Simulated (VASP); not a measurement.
Here is a VASP 6.6.1 calculation.

File INCAR:

```
PREC = Accurate
ENCUT = 520
EDIFF = 1E-6
ISMEAR = 0
SIGMA = 0.15
LREAL = F
LASPH = T
NELM = 60
ALGO = Fast
ISIF = 2
LWAVE = F
LCHARG = T
GGA = CA
LELF = T
LVHAR = T
NBANDS = 16
```

File KPOINTS:

```
Automatic mesh
0
Gamma
  12 12 6
```

The input POSCAR:

```
K
1.0
    2.4379623500     -4.0476104500      0.0000000000
    2.4379623500      4.0476104500      0.0000000000
    0.0000000000      0.0000000000      7.8117980100
K
2
Direct
    0.8206130200      0.1793869800      0.2500000000
    0.1793869800      0.8206130200      0.7500000000
```

Potentials or basis: VASP PAW LDA potentials, release 64 (K_sv).

Launch:

```bash
$ cat potpaw_LDA.64/K_sv/POTCAR > POTCAR
$ mpirun -np 1 vasp_std > vasp.out
```

Q: Predict the pressure.

A: -0.6 GPa.

Q: Estimate the band gap on the k mesh.

A: Zero (bands 9 and 10 overlap by 2.61 eV).

Forces on the atoms (eV/Å):
```
K    0.000 -0.003  0.000
K    0.000  0.003  0.000
```

The LDA single point behind this (2 atoms in its input) needed 4.5 min (wall time) on one MPI rank of Intel Xeon Platinum 8259CL (Skylake/Cascade Lake). The host was shared with other jobs.
